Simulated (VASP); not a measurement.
Set up this calculation in VASP 6.6.1, as the native input.

```yaml
Task: relaxation of cell and atoms
Functional: LDA
Potentials_or_basis: VASP PAW LDA potentials, release 64 (Cd, S)
Cutoff: 600 eV
k_mesh: 6 × 6 × 4
Occupations: gaussian, width 0.01 eV
Spin: no spin polarisation
Target_pressure: 4 GPa
Dipole_correction: no
Further_INCAR_settings: ALGO = Normal; EDIFF = 1e-07; IBRION = 2; EDIFFG = -0.002; NSW = 100; ISIF = 3
```

The structure of CdS lies in POSCAR:

```
CdS
1.0
    4.0734310710      0.0000000000      0.0000000000
   -2.0367155355      3.5276947880      0.0000000000
    0.0000000000      0.0000000000      6.6387229114
Cd S
2 2
Direct
    0.3333333333      0.6666666667     -0.0005218333
    0.6666666667      0.3333333333      0.4994781667
    0.3333333333      0.6666666667      0.3755218333
    0.6666666667      0.3333333333      0.8755218333
```

The input as run:

INCAR

```
ALGO = Normal
EDIFF = 1E-7
EDIFFG = -0.002
ENCUT = 600
GGA = CA
IBRION = 2
ISIF = 3
ISMEAR = 0
LASPH = T
LCHARG = F
LREAL = F
LWAVE = F
NELM = 80
NSW = 100
PREC = Accurate
PSTRESS = 40.0
SIGMA = 0.01
```

KPOINTS

```
k-points
0
Gamma
  6 6 4
```

Potentials or basis: VASP PAW LDA potentials, release 64 (Cd, S).

Launch:

```console
$ cat potpaw_LDA.64/Cd/POTCAR potpaw_LDA.64/S/POTCAR > POTCAR
$ mpirun -np 1 vasp_std > vasp.out
```

Results of the run:

- Relaxed volume: 22.81 Å³/atom
- Relaxed cell: a = 4.012 Å, b = 4.012 Å, c = 6.545 Å, α = 90.00°, β = 90.00°, γ = 120.00°
- Space group after relaxing (to 0.1 Å): P6_3mc (No. 186)
- Energy change on relaxing (the run minimises the enthalpy): +14.3 meV/atom
- Ionic steps: 12
- Pressure after relaxing: 4.0 GPa
- Band gap on the k mesh: 1.15 eV

Caveat: the cell is relaxed towards a set pressure, so the run minimises the enthalpy, not the energy.

Wall time 2.8 min on 1 thread of Intel(R) Xeon(R) 6975P-C (Granite Rapids) (shared host), peak memory 0.23 GiB.
